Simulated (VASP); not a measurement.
Write the native input for VASP 6.6.1 that does the following.

```yaml
Task: relaxation of cell and atoms
Functional: PBE
Potentials_or_basis: VASP PAW PBE potentials, release 64 (Co, Al)
Cutoff: 600 eV
k_mesh: 14 × 14 × 12
Occupations: fermi-dirac, width 0.1 eV
Spin: no spin polarisation
Target_pressure: 0.03 GPa
Dipole_correction: no
Further_INCAR_settings: ALGO = Normal; EDIFF = 1e-06; IBRION = 2; EDIFFG = -0.005; NSW = 60; ISIF = 3
```

The structure of AlCo (WC type) lies in POSCAR:

```
AlCo
1.0
    3.1884138222      0.0000000000      0.0000000000
   -1.5942069111      2.7612473678      0.0000000000
    0.0000000000      0.0000000000      3.1246455458
Co Al
1 1
Direct
    0.0000000000      0.0000000000      0.0000000000
    0.3333333333      0.6666666667      0.5000000000
```

These files were run (other wordings do the same):

INCAR

```
SYSTEM = AlCo
PREC     = Accurate       ! precision mode
ENCUT    = 600            ! plane-wave cutoff, eV
EDIFF    = 1E-6           ! SCF threshold, eV
ISMEAR   = -1             ! smearing method
SIGMA    = 0.1            ! smearing width, eV
LREAL    = .False.        ! projectors in reciprocal space
LASPH    = .True.         ! aspherical terms in the spheres
NELM     = 100            ! most SCF steps
ALGO     = Normal         ! electronic algorithm
ISIF     = 3              ! what is computed and relaxed
LWAVE    = .False.        ! write WAVECAR
LCHARG   = .False.        ! write CHGCAR
GGA      = PE             ! functional
IBRION   = 2              ! ionic algorithm
NSW      = 60             ! ionic steps
EDIFFG   = -0.005         ! ionic threshold
PSTRESS  = 0.3
```

KPOINTS

```
regular mesh
0
Gamma
  14 14 12
  0 0 0
```

Potentials or basis: VASP PAW PBE potentials, release 64 (Co, Al).

Run with:

```console
$ cat potpaw_PBE.64/Co/POTCAR potpaw_PBE.64/Al/POTCAR > POTCAR
$ mpirun -np 1 vasp_std > vasp.out
```

It gave:

```json
{
  "Relaxed volume": "12.21 Å³/atom",
  "Relaxed cell": "a = 2.731 Å, b = 2.731 Å, c = 3.781 Å, α = 90.00°, β = 90.00°, γ = 120.00°",
  "Space group after relaxing (to 0.1 Å)": "P-6m2 (No. 187)",
  "Energy change on relaxing (the run minimises the enthalpy)": "-223.4 meV/atom",
  "Ionic steps": "23",
  "Pressure after relaxing": "0.1 GPa",
  "Band gap on the k mesh": "zero (bands 6 and 7 overlap by 1.57 eV)"
}
```

Caveat: the cell is relaxed towards a set pressure, so the run minimises the enthalpy, not the energy; a cell axis changed by over 15 % at a fixed basis, so the end point is rough; the run has no spin polarisation.

Run time: 7.5 min on 1 thread of AMD EPYC 9R45 96-Core Processor (Zen 5), with other jobs on the host, peak memory 0.21 GiB.
